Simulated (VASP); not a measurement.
# P6Pb (Pm-3m) in VASP: notebook

The runs below take P6Pb through single point, with PBE.

Everything below comes from runs of VASP 6.6.1. Logs are shortened: lines on timing, memory, paths and dates and some standing lists are left out, and cuts for length are marked.

## 1. The cell of the first run

It takes space group Pm-3m (No. 221, cubic). The conventional cell has a = 5.222 Å, b = 5.222 Å, c = 5.222 Å, α = 90.00°, β = 90.00°, γ = 90.00°. Within 2.8 Å of P (site symmetry 4mm) lie 5 P at 2.09 to 2.22 Å. Pb (site symmetry m-3m) has 24 P at 3.84 Å within 5.0 Å.

The cell was generated, and may not be a known phase.

## 2. Single point, PBE

INCAR

```
PREC     = Accurate       # precision mode
ENCUT    = 500            # plane-wave cutoff, eV
EDIFF    = 1E-6           # SCF threshold, eV
ISMEAR   = 0              # smearing method
SIGMA    = 0.1            # smearing width, eV
LREAL    = False          # projectors in reciprocal space
LASPH    = True           # aspherical terms in the spheres
NELM     = 120            # most SCF steps
ALGO     = Normal         # electronic algorithm
ISIF     = 2              # what is computed and relaxed
LWAVE    = False          # write WAVECAR
LCHARG   = False          # write CHGCAR
GGA      = PE             # functional
NBANDS   = 31             # bands
GGA_COMPAT= False
```

KPOINTS

```
regular mesh
0
Gamma
  4 4 4
```

POSCAR

```
P6Pb
1.0
    5.2224270300      0.0000000000      0.0000000000
    0.0000000000      5.2224270300      0.0000000000
    0.0000000000      0.0000000000      5.2224270300
P Pb
6 1
Direct
    0.8001338800      0.5000000000      0.5000000000
    0.1998661200      0.5000000000      0.5000000000
    0.5000000000      0.5000000000      0.8001338800
    0.5000000000      0.5000000000      0.1998661200
    0.5000000000      0.1998661200      0.5000000000
    0.5000000000      0.8001338800      0.5000000000
    0.0000000000      0.0000000000      0.0000000000
```

Potentials or basis: VASP PAW PBE potentials, release 64 (P, Pb_d).

Run with:

```bash
cat potpaw_PBE.64/P/POTCAR potpaw_PBE.64/Pb_d/POTCAR > POTCAR
mpirun -np 1 vasp_std > vasp.out
```

OUTCAR:

```text
PREC = Accurate
   ENCUT = 500
   EDIFF = 1E-6
   ISMEAR = 0
   LREAL = False
   LASPH = True
   NELM = 120
   ISIF = 2
   GGA = PE

 ion  position               nearest neighbor table
   1  0.800  0.500  0.500-   2 2.09   3 2.22   4 2.22   5 2.22   6 2.22
   2  0.200  0.500  0.500-   1 2.09   3 2.22   4 2.22   5 2.22   6 2.22
   3  0.500  0.500  0.800-   4 2.09   2 2.22   1 2.22   5 2.22   6 2.22
   4  0.500  0.500  0.200-   3 2.09   2 2.22   1 2.22   5 2.22   6 2.22
   5  0.500  0.200  0.500-   6 2.09   2 2.22   3 2.22   4 2.22   1 2.22
   6  0.500  0.800  0.500-   5 2.09   2 2.22   3 2.22   4 2.22   1 2.22
   7  0.000  0.000  0.000-

  LATTYP: Found a simple cubic cell.
 ALAT       =     5.2224270300

  Lattice vectors:

 A1 = (   5.2224270300,   0.0000000000,   0.0000000000)
 A2 = (   0.0000000000,   5.2224270300,   0.0000000000)
 A3 = (   0.0000000000,   0.0000000000,   5.2224270300)

Analysis of symmetry for initial positions (statically):
=====================================================================
 Subroutine PRICEL returns:
 Original cell was already a primitive cell.

 Routine SETGRP: Setting up the symmetry group for a
 simple cubic supercell.

 Subroutine GETGRP returns: Found 48 space group operations
 (whereof 48 operations were pure point group operations)
 out of a pool of 48 trial point group operations.

The static configuration has the point symmetry O_h .

Analysis of symmetry for dynamics (positions and initial velocities):
=====================================================================
 Subroutine PRICEL returns:
 Original cell was already a primitive cell.

 Routine SETGRP: Setting up the symmetry group for a
 simple cubic supercell.

 Subroutine GETGRP returns: Found 48 space group operations
 (whereof 48 operations were pure point group operations)
 out of a pool of 48 trial point group operations.

The dynamic configuration has the point symmetry O_h .

 Subroutine INISYM returns: Found 48 space group operations
 (whereof 48 operations are pure point group operations),
 and found     1 'primitive' translations

----------------------------------------------------------------------------------------

                                     Primitive cell

  volume of cell :     142.4351

  direct lattice vectors                    reciprocal lattice vectors
     5.222427030  0.000000000  0.000000000     0.191481852  0.000000000  0.000000000
     0.000000000  5.222427030  0.000000000     0.000000000  0.191481852  0.000000000
     0.000000000  0.000000000  5.222427030     0.000000000  0.000000000  0.191481852

  length of vectors
     5.222427030  5.222427030  5.222427030     0.191481852  0.191481852  0.191481852

  position of ions in fractional coordinates (direct lattice)
     0.800133880  0.500000000  0.500000000
     0.199866120  0.500000000  0.500000000
     0.500000000  0.500000000  0.800133880
     0.500000000  0.500000000  0.199866120
     0.500000000  0.199866120  0.500000000
     0.500000000  0.800133880  0.500000000
     0.000000000  0.000000000  0.000000000

  ion indices of the primitive-cell ions
   primitive index   ion index
                 1           1
                 2           2
                 3           3
                 4           4
                 5           5
                 6           6
                 7           7

----------------------------------------------------------------------------------------

 KPOINTS: regular mesh

Automatic generation of k-mesh.
 Grid dimensions read from file:
 generate k-points for:    4    4    4

 Generating k-lattice:

  Cartesian coordinates                     Fractional coordinates (reciprocal lattice)
     0.047870463  0.000000000  0.000000000     0.250000000  0.000000000  0.000000000
     0.000000000  0.047870463  0.000000000     0.000000000  0.250000000  0.000000000
     0.000000000  0.000000000  0.047870463     0.000000000  0.000000000  0.250000000

  Length of vectors
     0.047870463  0.047870463  0.047870463

  Shift w.r.t. Gamma in fractional coordinates (k-lattice)
     0.000000000  0.000000000  0.000000000

 Subroutine IBZKPT returns following result:
 ===========================================

 Found     10 irreducible k-points:

 Following reciprocal coordinates:
            Coordinates               Weight
  0.000000  0.000000  0.000000      1.000000
  0.250000  0.000000  0.000000      6.000000
  0.500000  0.000000  0.000000      3.000000
  0.250000  0.250000  0.000000     12.000000
  0.500000  0.250000  0.000000     12.000000
  0.500000  0.500000  0.000000      3.000000
  0.250000  0.250000  0.250000      8.000000
  0.500000  0.250000  0.250000     12.000000
  0.500000  0.500000  0.250000      6.000000
  0.500000  0.500000  0.500000      1.000000
   k-points           NKPTS =     10   k-points in BZ     NKDIM =     10   number of bands    NBANDS=     31
   number of dos      NEDOS =    301   number of ions     NIONS =      7
   total plane-waves  NPLWV =  64000
   dimension x,y,z NGX =    40 NGY =   40 NGZ =   40
   dimension x,y,z NGXF=    80 NGYF=   80 NGZF=   80
   ions per type =               6   1
   NGX,Y,Z   is equivalent  to a cutoff of  12.73, 12.73, 12.73 a.u.
   NGXF,Y,Z  is equivalent  to a cutoff of  25.47, 25.47, 25.47 a.u.
 SYSTEM =  unknown system
   PREC   = accura    normal or accurate (medium, high low for compatibility)
   ISTART =      0    job   : 0-new  1-cont  2-samecut
   ICHARG =      2    charge: 1-file 2-atom 10-const
   ISPIN  =      1    spin polarized calculation?
   LNONCOLLINEAR =      F non collinear calculations
   LSORBIT =      F    spin-orbit coupling
   LASPH  =      T    aspherical Exc in radial PAW
   ENCUT  =  500.0 eV  36.75 Ry    6.06 a.u.   9.52  9.52  9.52*2*pi/ulx,y,z
   NELM   =    120;   NELMIN=  2; NELMDL= -5     # of ELM steps
   EDIFF  = 0.1E-05   stopping-criterion for ELM
   LREAL  =      F    real-space projection
   EDIFFG = 0.1E-04   stopping-criterion for IOM
   NSW    =      0    number of steps for IOM
   IBRION =     -1    ionic relax: 0-MD 1-quasi-New 2-CG
   NFREE  =      0    steps in history (QN), initial steepest desc. (CG)
   ISIF   =      2    stress and relaxation
   ISYM   =      2    0-nonsym 1-usesym 2-fastsym
   POTIM  = 0.5000    time-step for ionic-motion
   TEBEG  =    0.0;   TEEND  =   0.0 temperature during run
   PSTRESS=    0.0 pullay stress
   NELECT =      44.0000    total number of electrons
   NUPDOWN=      -1.0000    fix difference up-down
   EMIN   =  10.00;   EMAX   =-10.00  energy-range for DOS
   EFERMI =   0.00;   METHOD = LEGACY
   ISMEAR =     0;   SIGMA  =   0.10  broadening in eV -4-tet -1-fermi 0-gaus
   EFERMI_NEDOS =   21; number of points for ismear=-14 and -15
   IALGO  =     38    algorithm
   IMIX   =      4    mixing-type and parameters
     AMIX     =   0.40;   BMIX     =  1.00
     AMIX_MAG =   1.60;   BMIX_MAG =  1.00
  volume/ion in A,a.u.               =      20.35       137.31
  Fermi-wavevector in a.u.,A,eV,Ry     =   1.106675  2.091312 16.663450  1.224729
  Thomas-Fermi vector in A             =   2.243179
   LORBIT       =      0    0 simple, 1 ext, 2 COOP (PROOUT), +10 PAW based schemes
   GGA     = PE    functional components
   LHFCALC =     F    Hartree Fock is set to
   AEXX    =    0.0000 exact exchange contribution
   IVDW    =     0    specifies the selected vdW correction
   LEPSILON=     F    determine dielectric tensor
   LRPA    =     F    only Hartree local field effects (RPA)
 non-spin polarized calculation
 Gauss-broadening in eV      SIGMA  =   0.10
  energy-cutoff  :      500.00
  volume of cell :      142.44
 maximum number of plane-waves:      3695
 NGX is ok and might be reduce to    40
   NGX = 19   NGY = 19   NGZ = 19

 number of electron      44.0000008 magnetization

 Free energy of the ion-electron system (eV)
  ---------------------------------------------------
  ext. energy  EPLUGINS =         0.00000000
  ---------------------------------------------------
  free energy    TOTEN  =       -27.51085082 eV

  energy without entropy =      -27.48398897  energy(sigma->0) =      -27.49741990

 E-fermi :   6.5030     XC(G=0):  -9.7471

 val. band max:        6.3436679385   @ k =   0.2500   0.2500   0.2500
 cond. band min:       6.5110247955   @ k =   0.5000   0.2500   0.0000
 fundamental gap:      0.1673568570
 Fermi energy:         6.5029839317

 k-point     1 :       0.0000    0.0000    0.0000
  band No.  band energies     occupation
      1     -11.4299      2.00000
      2     -10.9177      2.00000
      3     -10.9177      2.00000
      4     -10.9175      2.00000
      5     -10.9175      2.00000
      6     -10.9175      2.00000
[... 23 lines left out ...]
     30      10.7017      0.00000
     31      10.7017      0.00000

 k-point     2 :       0.2500    0.0000    0.0000
  band No.  band energies     occupation
      1     -11.3293      2.00000
      2     -10.9185      2.00000
      3     -10.9185      2.00000
      4     -10.9174      2.00000
      5     -10.9173      2.00000
      6     -10.9158      2.00000
[... 23 lines left out ...]
     30      10.6377      0.00000
     31      11.1452      0.00000

 k-point     3 :       0.5000    0.0000    0.0000
  band No.  band energies     occupation
      1     -11.2163      2.00000
      2     -10.9195      2.00000
      3     -10.9195      2.00000
      4     -10.9173      2.00000
      5     -10.9169      2.00000
      6     -10.9139      2.00000
[... 227 lines left out ...]
     30      11.0106      0.00000
     31      11.3858      0.00000

 k-point    10 :       0.5000    0.5000    0.5000
  band No.  band energies     occupation
      1     -10.9232      2.00000
      2     -10.9232      2.00000
      3     -10.9232      2.00000
      4     -10.9111      2.00000
      5     -10.9111      2.00000
      6     -10.7417      2.00000
[... 23 lines left out ...]
     30      10.6221      0.00000
     31      10.6221      0.00000

------------------------ aborting loop because EDIFF is reached ----------------------------------------

  FORCE on cell =-STRESS in cart. coord.  units (eV):
  Direction    XX          YY          ZZ          XY          YZ          ZX
  --------------------------------------------------------------------------------------
  -------------------------------------------------------------------------------------
  Total       17.2874971     17.2874971     17.2874971      0.0000000     -0.0000000      0.0000000
  in kB      194.4578869    194.4578869    194.4578869      0.0000000     -0.0000000      0.0000000
  external PRESSURE =     194.4578869 kB  Pullay stress =       0.0000000 kB

 VOLUME and BASIS-vectors are now :
 -----------------------------------------------------------------------------
  energy-cutoff  :      500.00
  volume of cell :      142.44
      direct lattice vectors                 reciprocal lattice vectors
     5.222427030  0.000000000  0.000000000     0.191481852  0.000000000  0.000000000
     0.000000000  5.222427030  0.000000000     0.000000000  0.191481852  0.000000000
     0.000000000  0.000000000  5.222427030     0.000000000  0.000000000  0.191481852

 POSITION                                       TOTAL-FORCE (eV/Angst)
 -----------------------------------------------------------------------------------
      4.17864      2.61121      2.61121         2.467162     -0.000000     -0.000000
      1.04379      2.61121      2.61121        -2.467162      0.000000      0.000000
      2.61121      2.61121      4.17864        -0.000000      0.000000      2.467162
      2.61121      2.61121      1.04379         0.000000     -0.000000     -2.467162
      2.61121      1.04379      2.61121         0.000000     -2.467162      0.000000
      2.61121      4.17864      2.61121        -0.000000      2.467162     -0.000000
      0.00000      0.00000      0.00000         0.000000      0.000000     -0.000000
 -----------------------------------------------------------------------------------
    total drift:                                0.000000     -0.000000     -0.000000

  FREE ENERGIE OF THE ION-ELECTRON SYSTEM (eV)
  ---------------------------------------------------
  free  energy   TOTEN  =       -27.5108508224 eV

  energy  without entropy=      -27.4839889691  energy(sigma->0) =      -27.49741990
```

It took 46 s on 1 thread of Intel Xeon 8481C, shared host; peak memory 0.25 GiB.

What came out:

| Quantity | Value |
| --- | --- |
| Free energy | -27.5109 eV |
| Pressure | 19.4 GPa |
| Largest force | 2.467 eV/Å |
| Band gap on the k mesh | zero (bands 22 and 23 overlap by 1.36 eV) |

Forces on the atoms (eV/Å):
```
P    2.467  0.000  0.000
P   -2.467  0.000  0.000
P    0.000  0.000  2.467
P    0.000  0.000 -2.467
P    0.000 -2.467  0.000
P    0.000  2.467  0.000
Pb   0.000  0.000  0.000
```

Caveat: the cell stands under pressure; spin-orbit coupling is left out, which moves the levels of the heavy elements; forces of over 1 eV/Å act on the atoms, so gaps and moduli don't describe the material at rest.

## 3. Single point, PBE

This run uses another cell than the first one, of 26.29 Å³/atom.

INCAR

```
SYSTEM = P6Pb
ALGO = Normal ; EDIFF = 1E-6
ENCUT = 500 ; GGA = PE
GGA_COMPAT = .FALSE. ; ISIF = 2
ISMEAR = 0 ; LASPH = .TRUE.
LCHARG = .FALSE. ; LREAL = .FALSE.
LWAVE = .FALSE. ; NBANDS = 31
NELM = 120 ; PREC = Accurate
SIGMA = 0.1
```

KPOINTS

```
k-points
0
G
  4 4 4
  0 0 0
```

POSCAR

```
P6Pb
1.0
    5.6879511267      0.0000000000      0.0000000000
    0.0000000000      5.6879511267      0.0000000000
    0.0000000000      0.0000000000      5.6879511267
P Pb
6 1
Direct
    0.8159475027      0.5000000000      0.5000000000
    0.1840524973      0.5000000000      0.5000000000
    0.5000000000      0.5000000000      0.8159475027
    0.5000000000      0.5000000000      0.1840524973
    0.5000000000      0.1840524973      0.5000000000
    0.5000000000      0.8159475027      0.5000000000
    0.0000000000      0.0000000000      0.0000000000
```

Potentials or basis: VASP PAW PBE potentials, release 64 (P, Pb_d).

Run with:

```bash
cat potpaw_PBE.64/P/POTCAR potpaw_PBE.64/Pb_d/POTCAR > POTCAR
mpirun -np 1 vasp_std > vasp.out
```

OUTCAR:

```text
SYSTEM = P6Pb
   EDIFF = 1E-6
   ENCUT = 500
   GGA = PE
   ISIF = 2
   ISMEAR = 0
   LASPH = .TRUE.
   LREAL = .FALSE.
   NELM = 120
   PREC = Accurate

 ion  position               nearest neighbor table
   1  0.816  0.500  0.500-   2 2.09   3 2.54   4 2.54   5 2.54   6 2.54
   2  0.184  0.500  0.500-   1 2.09   3 2.54   4 2.54   5 2.54   6 2.54
   3  0.500  0.500  0.816-   4 2.09   2 2.54   1 2.54   5 2.54   6 2.54
   4  0.500  0.500  0.184-   3 2.09   2 2.54   1 2.54   5 2.54   6 2.54
   5  0.500  0.184  0.500-   6 2.09   2 2.54   3 2.54   4 2.54   1 2.54
   6  0.500  0.816  0.500-   5 2.09   2 2.54   3 2.54   4 2.54   1 2.54
[... 534 lines left out ...]
  Total        0.1492444      0.1492444      0.1492444     -0.0000000     -0.0000000      0.0000000
  in kB        1.2993944      1.2993944      1.2993944     -0.0000000     -0.0000000      0.0000000
  external PRESSURE =       1.2993944 kB  Pullay stress =       0.0000000 kB

 VOLUME and BASIS-vectors are now :
 -----------------------------------------------------------------------------
  energy-cutoff  :      500.00
  volume of cell :      184.02
      direct lattice vectors                 reciprocal lattice vectors
     5.687951127  0.000000000  0.000000000     0.175810231  0.000000000  0.000000000
     0.000000000  5.687951127  0.000000000     0.000000000  0.175810231  0.000000000
     0.000000000  0.000000000  5.687951127     0.000000000  0.000000000  0.175810231

 POSITION                                       TOTAL-FORCE (eV/Angst)
 -----------------------------------------------------------------------------------
      4.64107      2.84398      2.84398         0.033055     -0.000000      0.000000
      1.04688      2.84398      2.84398        -0.033055      0.000000      0.000000
      2.84398      2.84398      4.64107         0.000000     -0.000000      0.033055
      2.84398      2.84398      1.04688        -0.000000      0.000000     -0.033055
      2.84398      1.04688      2.84398         0.000000     -0.033055      0.000000
      2.84398      4.64107      2.84398        -0.000000      0.033055      0.000000
      0.00000      0.00000      0.00000         0.000000      0.000000      0.000000
 -----------------------------------------------------------------------------------
    total drift:                               -0.000000     -0.000000     -0.000000

  FREE ENERGIE OF THE ION-ELECTRON SYSTEM (eV)
  ---------------------------------------------------
  free  energy   TOTEN  =       -29.8342176441 eV

  energy  without entropy=      -29.8120875431  energy(sigma->0) =      -29.82315259
```

OSZICAR:

```text
N       E                     dE             d eps       ncg     rms          rms(c)
DAV:   1     0.306837886342E+03    0.30684E+03   -0.17661E+04   620   0.121E+03
DAV:   2     0.225870321499E+01   -0.30458E+03   -0.28785E+03   714   0.292E+02
DAV:   3    -0.303234964806E+02   -0.32582E+02   -0.31188E+02   816   0.989E+01
DAV:   4    -0.315990799597E+02   -0.12756E+01   -0.12490E+01   778   0.206E+01
DAV:   5    -0.316605024604E+02   -0.61423E-01   -0.61342E-01   909   0.494E+00    0.129E+01
DAV:   6    -0.299449873705E+02    0.17155E+01   -0.17684E+00   715   0.590E+00    0.729E+00
DAV:   7    -0.298950921202E+02    0.49895E-01   -0.96513E-01   759   0.275E+00    0.239E+00
DAV:   8    -0.300837131930E+02   -0.18862E+00   -0.17101E+00   699   0.450E+00    0.201E+00
DAV:   9    -0.298369315261E+02    0.24678E+00   -0.38580E-01   706   0.247E+00    0.244E-01
DAV:  10    -0.298341722555E+02    0.27593E-02   -0.33117E-02   708   0.678E-01    0.137E-01
DAV:  11    -0.298343428402E+02   -0.17058E-03   -0.15869E-03   802   0.169E-01    0.886E-02
DAV:  12    -0.298342275776E+02    0.11526E-03   -0.23883E-04   822   0.830E-02    0.388E-02
DAV:  13    -0.298342170168E+02    0.10561E-04   -0.70904E-05   781   0.396E-02    0.586E-03
DAV:  14    -0.298342176441E+02   -0.62735E-06   -0.30861E-06   709   0.880E-03
   1 F= -.29834218E+02 E0= -.29823153E+02  d E =-.221301E-01
```

stdout:

```text
POSCAR found type information on POSCAR P Pb
 POSCAR found :  2 types and       7 ions
 scaLAPACK will be used
 LDA part: xc-table for (Slater+PW92), standard interpolation
 POSCAR, INCAR and KPOINTS ok, starting setup
 FFT: planning ... GRIDC
 FFT: planning ... GRID_SOFT
 FFT: planning ... GRID
 WAVECAR not read
 entering main loop
```

Run time: 1.8 min. Hardware: 1 thread of Intel Xeon (Emerald Rapids), shared host; peak memory 0.26 GiB.

Results:

```yaml
Free_energy: -29.8342 eV
Pressure: 0.1 GPa
Largest_force: 0.033 eV/Å
Band_gap_on_the_k_mesh: zero (bands 22 and 23 overlap by 0.56 eV)
```

Forces on the atoms (eV/Å):
```
P    0.033  0.000  0.000
P   -0.033  0.000  0.000
P    0.000  0.000  0.033
P    0.000  0.000 -0.033
P    0.000 -0.033  0.000
P    0.000  0.033  0.000
Pb   0.000  0.000  0.000
```

Caveat: spin-orbit coupling is left out, which moves the levels of the heavy elements.

The gap in the log of VASP goes by the Fermi energy; the results here count the filled bands.